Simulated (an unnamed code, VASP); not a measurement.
One calculation of AlP, two programs

```
Al P
1.0
     0.00000    2.77019    2.77019
     2.77019    0.00000    2.77019
     2.77019    2.77019    0.00000
Al P
1 1
Direct
  0.00000 0.00000 0.00000
  0.75000 0.75000 0.75000
```

Change from the starting cell: volume scaled by 1.05, PAW files.

Alike in both runs: task electric field gradients; functional PBE; k mesh 12 × 12 × 12; occupations fermi-dirac, width 0.03 eV; no spin polarisation.

```csv
,VASP,unnamed code
version,VASP 6.6.1,unnamed code
potentials or method,"VASP PAW PBE potentials, release 64 (Al, P)","PAW with the unnamed code's default frozen-core files, scalar-relativistic"
plane-wave cutoff (eV),400,420
valence electrons in the cell,8,8
```

|  | VASP | unnamed code | unnamed code less VASP |
| --- | --- | --- | --- |
| gap on the k mesh at the Fermi level (eV) | 1.66 | 1.67 | +0.002 |
| pressure (GPa) | -1.5 | -1.4 | +0.08 |

The functional is the same, so the differences come from potentials, cutoffs and numerics.
